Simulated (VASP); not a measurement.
# Ni (C2/c) in VASP: further runs, part 2 of 2

VASP 6.6.1. The steps go on from the part before.

## Step 3: Single point, LDA (volume scaled by 0.96)

The input, INCAR:

```
PREC     = Accurate       # precision mode
ENCUT    = 520            # plane-wave cutoff, eV
EDIFF    = 1E-6           # SCF threshold, eV
ISMEAR   = -1             # smearing method
SIGMA    = 0.1            # smearing width, eV
LREAL    = F              # projectors in reciprocal space
LASPH    = T              # aspherical terms in the spheres
NELM     = 100            # most SCF steps
ALGO     = Normal         # electronic algorithm
ISIF     = 2              # what is computed and relaxed
LWAVE    = F              # write WAVECAR
LCHARG   = F              # write CHGCAR
GGA      = CA             # functional
NBANDS   = 17             # bands
```

The input, KPOINTS:

```
regular mesh
0
Gamma
  17 17 17
```

The input, POSCAR:

```
Ni
1.0
   -2.8301965426      2.8306020506      1.1681859803
    2.8306020506     -2.8301965426      1.1681859803
    1.4720550329      1.4720550329     -1.1674432916
Ni
2
Direct
    0.0000233866      0.9999766134      1.0000000000
    0.7499766134      0.2500233866      0.5000000000
```

Potentials or basis: VASP PAW LDA potentials, release 64 (Ni).

Command:

```sh
cat potpaw_LDA.64/Ni/POTCAR > POTCAR
mpirun -np 1 vasp_std > vasp.out
```

OUTCAR:

```text
PREC = Accurate
   ENCUT = 520
   EDIFF = 1E-6
   ISMEAR = -1
   LREAL = F
   LASPH = T
   NELM = 100
   ISIF = 2
   GGA = CA

 ion  position               nearest neighbor table
   1  0.000  1.000  0.000-   2 2.33   2 2.33   2 2.33   2 2.33   2 2.86   2 2.86   2 2.86   2 2.86

   2  0.750  0.250  0.500-   1 2.33   1 2.33   1 2.33   1 2.33   1 2.86   1 2.86   1 2.86   1 2.86

  LATTYP: Found a base centered monoclinic cell.
 ALAT       =     2.3363720310
 B/A-ratio  =     3.4264997347
 C/A-ratio  =     1.0215840250
 COS(beta)  =    -0.4889107171

  Lattice vectors:

 A1 = (  -2.8301965426,   2.8306020506,   1.1681859803)
 A2 = (   2.8306020506,  -2.8301965426,   1.1681859803)
 A3 = (   1.4720550329,   1.4720550329,  -1.1674432916)

Analysis of symmetry for initial positions (statically):
=====================================================================
 Subroutine PRICEL returns:
 Original cell was already a primitive cell.

 Routine SETGRP: Setting up the symmetry group for a
 base centered monoclinic supercell.

 Subroutine GETGRP returns: Found  4 space group operations
 (whereof  2 operations were pure point group operations)
 out of a pool of  4 trial point group operations.

The static configuration has the point symmetry C_2 .
 The point group associated with its full space group is C_2h.

Analysis of symmetry for dynamics (positions and initial velocities):
=====================================================================
 Subroutine PRICEL returns:
 Original cell was already a primitive cell.

 Routine SETGRP: Setting up the symmetry group for a
 base centered monoclinic supercell.

 Subroutine GETGRP returns: Found  4 space group operations
 (whereof  2 operations were pure point group operations)
 out of a pool of  4 trial point group operations.

[... 114 lines left out ...]
   EMIN   =  10.00;   EMAX   =-10.00  energy-range for DOS
   EFERMI =   0.00;   METHOD = LEGACY
   ISMEAR =    -1;   SIGMA  =   0.10  broadening in eV -4-tet -1-fermi 0-gaus
   EFERMI_NEDOS =   21; number of points for ismear=-14 and -15
   IALGO  =     38    algorithm
   IMIX   =      4    mixing-type and parameters
     AMIX     =   0.40;   BMIX     =  1.00
     AMIX_MAG =   1.60;   BMIX_MAG =  1.00
  volume/ion in A,a.u.               =       9.74        65.70
  Fermi-wavevector in a.u.,A,eV,Ry     =   1.651773  3.121398 37.121504  2.728354
  Thomas-Fermi vector in A             =   2.740495
   LORBIT       =      0    0 simple, 1 ext, 2 COOP (PROOUT), +10 PAW based schemes
   GGA     = CA    functional components
   LHFCALC =     F    Hartree Fock is set to
   AEXX    =    0.0000 exact exchange contribution
   IVDW    =     0    specifies the selected vdW correction
   LEPSILON=     F    determine dielectric tensor
   LRPA    =     F    only Hartree local field effects (RPA)
 non-spin polarized calculation
  energy-cutoff  :      520.00
  volume of cell :       19.47
 maximum number of plane-waves:       547
   NGX = 15   NGY = 15   NGZ =  9

 number of electron      19.9999990 magnetization

 Free energy of the ion-electron system (eV)
  ---------------------------------------------------
  ext. energy  EPLUGINS =         0.00000000
  ---------------------------------------------------
  free energy    TOTEN  =       -12.98705447 eV

  energy without entropy =      -12.83454506  energy(sigma->0) =      -12.91079976

 E-fermi :  10.6047     XC(G=0): -14.2745

 val. band max:       10.6046427876   @ k =   0.4706   0.2353   0.1176
 cond. band min:      10.6049313988   @ k =   0.2941   0.1176   0.4706
 fundamental gap:      0.0002886112
 Fermi energy:        10.6047238182

 k-point     1 :       0.0000    0.0000    0.0000
  band No.  band energies     occupation
      1       0.9637      2.00000
      2       5.4794      2.00000
      3       7.8751      2.00000
      4       8.2670      2.00000
      5       8.7461      2.00000
      6       8.7612      2.00000
[... 457 lines left out ...]
      4       8.3004      2.00000
      5       8.7018      2.00000
      6       8.7553      2.00000
[... 9 lines left out ...]
     16      35.8588      0.00000
     17      37.3692      0.00000

 [... further k-points ...]

------------------------ aborting loop because EDIFF is reached ----------------------------------------

  FORCE on cell =-STRESS in cart. coord.  units (eV):
  Direction    XX          YY          ZZ          XY          YZ          ZX
  --------------------------------------------------------------------------------------
  -------------------------------------------------------------------------------------
  Total        1.3495520      1.3495520      1.3203304      0.0346618     -0.0053842     -0.0053842
  in kB      111.0444086    111.0444086    108.6399829      2.8520573     -0.4430241     -0.4430219
  external PRESSURE =     110.2429333 kB  Pullay stress =       0.0000000 kB

 VOLUME and BASIS-vectors are now :
 -----------------------------------------------------------------------------
  energy-cutoff  :      520.00
  volume of cell :       19.47
      direct lattice vectors                 reciprocal lattice vectors
    -2.830196543  2.830602051  1.168185980     0.081372516  0.258026037  0.427955132
     2.830602051 -2.830196543  1.168185980     0.258026037  0.081372516  0.427955132
     1.472055033  1.472055033 -1.167443292     0.339614467  0.339614467 -0.000117889

 POSITION                                       TOTAL-FORCE (eV/Angst)
 -----------------------------------------------------------------------------------
      2.83047     -2.83006      1.16819         0.002039     -0.002039     -0.000000
     -0.67884      2.15130      0.58446        -0.002039      0.002039      0.000000
 -----------------------------------------------------------------------------------
    total drift:                                0.000000      0.000000     -0.000000

  FREE ENERGIE OF THE ION-ELECTRON SYSTEM (eV)
  ---------------------------------------------------
  free  energy   TOTEN  =       -12.9870544701 eV

  energy  without entropy=      -12.8345450587  energy(sigma->0) =      -12.91079976
```

Wall time 5.2 min (1 thread of AMD EPYC 7R13 (Zen 3), shared host); peak memory 0.41 GiB.

What came out:

| Quantity | Value |
| --- | --- |
| Free energy | -12.9871 eV |
| Pressure | 11.0 GPa |
| Band gap on the k mesh | zero (band 10 reaches 10.86 eV, above the bottom of band 11 at 10.00 eV) |

Forces in eV/Å, atoms in the order of the input:
```
Ni   0.002 -0.002  0.000
Ni  -0.002  0.002  0.000
```

Levels at points of the mesh, in eV from the Fermi level:
```
           k point  band 7  band 8  band 9  band 10  band 11  band 12  band 13  band 14
(0.00, 0.00, 0.00)   -1.76   -1.54   -0.68    -0.64    -0.60    -0.01     6.40    23.51
```

Caveat: the run has no spin polarisation. Spin polarisation is off, so any magnetic state and its effect on volume and gap are missing.

## Step 4: Single point, LDA (volume scaled by 1.12)

The input, INCAR:

```
SYSTEM = Ni
ALGO     = Normal         ! electronic algorithm
EDIFF    = 1E-6           ! SCF threshold, eV
ENCUT    = 520            ! plane-wave cutoff, eV
ISIF     = 2              ! what is computed and relaxed
ISMEAR   = -1             ! smearing method
LASPH    = .True.         ! aspherical terms in the spheres
LCHARG   = .False.        ! write CHGCAR
LREAL    = .False.        ! projectors in reciprocal space
LWAVE    = .False.        ! write WAVECAR
NBANDS   = 17             ! bands
NELM     = 100            ! most SCF steps
PREC     = Accurate       ! precision mode
SIGMA    = 0.1            ! smearing width, eV
```

The input, KPOINTS:

```
k-points
0
Gamma
  17 17 17
  0 0 0
```

The input, POSCAR:

```
Ni
1.0
   -2.9794231825      2.9798500716      1.2297804547
    2.9798500716     -2.9794231825      1.2297804547
    1.5496714892      1.5496714892     -1.2289986066
Ni
2
Direct
    0.0000233866      0.9999766134      1.0000000000
    0.7499766134      0.2500233866      0.5000000000
```

Command:

```sh
cat potpaw_LDA.64/Ni/POTCAR > POTCAR
mpirun -np 1 vasp_std > vasp.out
```

Wall time 12 min (1 thread of Oxide Virtual Turin-like, shared host); peak memory 0.47 GiB.

The run converged. Its results:

- Free energy: -12.8343 eV
- Pressure: -21.1 GPa
- Band gap on the k mesh: zero (band 10 reaches 8.49 eV, above the bottom of band 11 at 7.82 eV)

Stress tensor (GPa, compression positive):
```
-21.39  -0.21  -0.02
 -0.21 -21.39  -0.02
 -0.02  -0.02 -20.56
```

Levels at points of the mesh, in eV from the Fermi level:
```csv
k point,band 8,band 9,band 10,band 11,band 12,band 13
"(0.00, 0.00, 0.00)",-1.24,-0.52,-0.48,-0.33,-0.02,5.31
```

Caveat: the run has no spin polarisation. Spin polarisation is off, so any magnetic state and its effect on volume and gap are missing.

## Step 5: Summary

```tsv
cell	gap on the mesh (eV)	pressure (GPa)
a = 4.051, b = 4.051, c = 2.319 Å, angles 97.9, 97.9, 147.5°, 2 atoms	none	42.8
a = 4.170, b = 4.170, c = 2.387 Å, angles 97.9, 97.9, 147.5°, 2 atoms	none	11.0
a = 4.390, b = 4.390, c = 2.513 Å, angles 97.9, 97.9, 147.5°, 2 atoms	none	-21.1
```

Alike in all rows: task single point; level LDA; potentials or basis VASP PAW LDA potentials, release 64 (Ni); no spin polarisation; k mesh 17 × 17 × 17; cutoff (eV) 520; smearing fermi-dirac 0.1 eV.

Caveats: the run has no spin polarisation.

Absolute energies hang on the potentials; compare differences alone.
